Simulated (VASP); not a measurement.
## SnICl: single point with PBE

SnICl, a slab with vacuum:

```
Sn Cl I
1.0
     4.40068    0.00000    0.00000
    -2.20034    3.81110    0.00000
     0.00000    0.00000   29.99736
Sn Cl I
1 1 1
Direct
  0.00000 0.00000 0.30633
  0.33333 0.66667 0.35172
  0.66667 0.33333 0.24203
```

* Program: VASP 6.6.1
* Task: single point
* Functional: PBE
* Potentials or basis: VASP PAW PBE potentials, release 64 (Sn_d, Cl, I)
* Cutoff: 400 eV
* k mesh: 6 × 6 × 1
* Occupations: gaussian, width 0.01 eV
* Spin: non-collinear spin, zero start, spin-orbit coupling
* Starting moments: [[0.0, 0.0, 0.0], [0.0, 0.0, 0.0], [0.0, 0.0, 0.0]] μB
* Dipole correction: yes
* Further INCAR settings: ALGO = Normal; EDIFF = 1e-06; NBANDS = 41; NELMDL = -8

```yaml
Largest_force: 0.115 eV/Å
Net_moment: 0.00 μB per cell
Valence_electrons_inside_the_program's_atomic_spheres: Sn 11.97; Cl 5.09; I 4.29
```

Forces in eV/Å, atoms in the order of the input:
```
Sn   0.000  0.000  0.023
Cl   0.000  0.000  0.093
I    0.000  0.000 -0.115
```

Moments on the atoms (μB; x, y, z):
```
Sn  0.00 0.00 0.00
Cl  0.00 0.00 0.00
I   0.00 0.00 0.00
```

Run time: 24 min on 1 thread of Intel Xeon 8259CL (shared host), peak memory 1.2 GiB.
